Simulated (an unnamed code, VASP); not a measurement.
## TlBr in VASP and in the unnamed code

```
CELL_PARAMETERS angstrom
3.97000 0.00000 0.00000
0.00000 3.97000 0.00000
0.00000 0.00000 3.65240
ATOMIC_POSITIONS crystal
Tl 0.00000 0.00000 0.00000
Br 0.50000 0.50000 0.50000
```

Change from the starting cell: strain +0.000 along x and y, -0.080 along z, atoms carried along.

Alike in both runs: task single point; functional r2SCAN; k mesh 8 × 8 × 8; occupations gaussian, width 0.05 eV; no spin polarisation.

|  | VASP | unnamed code |
| --- | --- | --- |
| version | VASP 6.6.1 | unnamed code |
| potentials or method | VASP PAW PBE potentials, release 64 (Tl_d, Br), cutoff 550 eV | scalar-relativistic, plane waves, PAW |
| valence electrons in the cell | 20 | 20 |

|  | VASP | unnamed code | unnamed code less VASP |
| --- | --- | --- | --- |
| gap on the k mesh at the Fermi level (eV) | 1.64 | 1.64 | -0.006 |
| least direct gap on the mesh (eV) | 1.87 | 1.86 | -0.006 |
| pressure (GPa) | 3.3 | 3.3 | +0.04 |
| traceless stress, the component that is largest in VASP (GPa) | 1.78 | 1.78 | -0.002 |

VASP's potentials were made for PBE, not for r2SCAN.

Neither program's run includes spin-orbit coupling.
